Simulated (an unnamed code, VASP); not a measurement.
This is a calculation of Sb for the unnamed code.

File input:

```
crystal:
  lattice:
    - [-1.5765401831, 1.5765401831, 2.7119384313]
    - [1.5765401831, -1.5765401831, 2.7119384313]
    - [1.5765401831, 1.5765401831, -2.7119384313]
  atoms:
    - { symbol: Sb, position: [0.0, 0.0, 0.0] }
hamiltonian:
  xc: { exchange: pbe, correlation: pbe, exx: { coeff: 0.25, omega: 0.3 } }
  pseudopotentials: { kind: paw }
kpoints:
  mp_grid: { grid: [6, 6, 6] }
scf:
  occupations: { method: fermi_dirac, width: 0.05 }
output:
  forces: true
  stress: true
  eigenvalues: true
relax:
  f_tol: 0.01
  max_steps: 40
  cell: { stress_tol: 0.05 }
```

Task: Translate it to VASP 6.6.1. Potentials there: VASP PAW PBE potentials, release 64 (Sb).

Result: As run (the cutoff follows the program's own potentials):

File POSCAR:

```
Sb
1.0
   -1.5765401831      1.5765401831      2.7119384313
    1.5765401831     -1.5765401831      2.7119384313
    1.5765401831      1.5765401831     -2.7119384313
Sb
1
Direct
    0.0000000000      0.0000000000      0.0000000000
```

File INCAR.step1:

```
SYSTEM = Sb
PREC     = Accurate       ! precision mode
ENCUT    = 600            ! plane-wave cutoff, eV
EDIFF    = 1E-5           ! SCF threshold, eV
ISMEAR   = -1             ! smearing method
SIGMA    = 0.05           ! smearing width, eV
LREAL    = .False.        ! projectors in reciprocal space
LASPH    = .True.         ! aspherical terms in the spheres
NELM     = 60             ! most SCF steps
ALGO     = Normal         ! electronic algorithm
LWAVE    = .True.         ! write WAVECAR
LCHARG   = .False.        ! write CHGCAR
GGA      = PE             ! functional
NBANDS   = 8              ! bands
```

The input INCAR.step2:

```
SYSTEM = Sb
PREC     = Accurate       ! precision mode
ENCUT    = 600            ! plane-wave cutoff, eV
EDIFF    = 1E-6           ! SCF threshold, eV
ISMEAR   = -1             ! smearing method
SIGMA    = 0.05           ! smearing width, eV
LREAL    = .False.        ! projectors in reciprocal space
LASPH    = .True.         ! aspherical terms in the spheres
NELM     = 60             ! most SCF steps
ALGO     = Normal         ! electronic algorithm
ISIF     = 3              ! what is computed and relaxed
LWAVE    = .False.        ! write WAVECAR
LCHARG   = .False.        ! write CHGCAR
GGA      = PE             ! functional
LHFCALC  = .True.         ! exact exchange
AEXX     = 0.25           ! exact-exchange fraction
HFSCREEN = 0.3            ! screening, 1/A
PRECFOCK = Normal       
IBRION   = 2              ! ionic algorithm
NSW      = 60             ! ionic steps
EDIFFG   = -0.01          ! ionic threshold
ISTART   = 1
```

KPOINTS

```
regular mesh
0
Gamma
  6 6 6
  0 0 0
```

Potentials or basis: VASP PAW PBE potentials, release 64 (Sb).

Run with:

```console
$ cat potpaw_PBE.64/Sb/POTCAR > POTCAR
$ cp INCAR.step1 INCAR
$ mpirun -np 1 vasp_std > vasp.out
$ cp INCAR.step2 INCAR
$ mpirun -np 1 vasp_std > vasp.out
```

Both were run:

|  | VASP | unnamed code | unnamed code less VASP |
| --- | --- | --- | --- |
| gap on the k mesh at the Fermi level, each at its own relaxed structure (eV) | none | none | - |
| relaxed volume (Å³/atom) | 26.34 | 26.73 | +0.394 |
| relaxed length of the cell vector where the two differ most in proportion (Å) | 3.461 | 3.477 | +0.0162 |

VASP's potentials were made for PBE, not for PBE-based screened hybrid. A gap of «none» marks a metal or a gap that the smearing closes. VASP's potentials hold 5 valence electrons a cell and the unnamed code's 15, so a difference there can come from the potentials and not from the codes.

The k mesh is coarse, so the values compare programs but aren't converged. Neither program's run includes spin-orbit coupling. Noted on the unnamed code's run: the plane-wave basis is chosen anew once the cell has moved, so the energies of steps on either side of that aren't comparable.

How long it took:

|  | unnamed code | VASP |
| --- | --- | --- |
| wall time | 42 s | not given |
| run on | 2 threads | 1 core |
| processor | AMD EPYC 7R13 (Zen 3) | Intel Xeon 6975P-C (Granite Rapids) |
| GPUs | 1 NVIDIA H100 GPU | none |
| launch command | not recorded | `mpirun -np 1 vasp_std > vasp.out` |

Each time is that of a single run on a shared host, so it is rough. The unnamed code's time covers its whole relaxation, of 4 steps. The unnamed code was a development build.
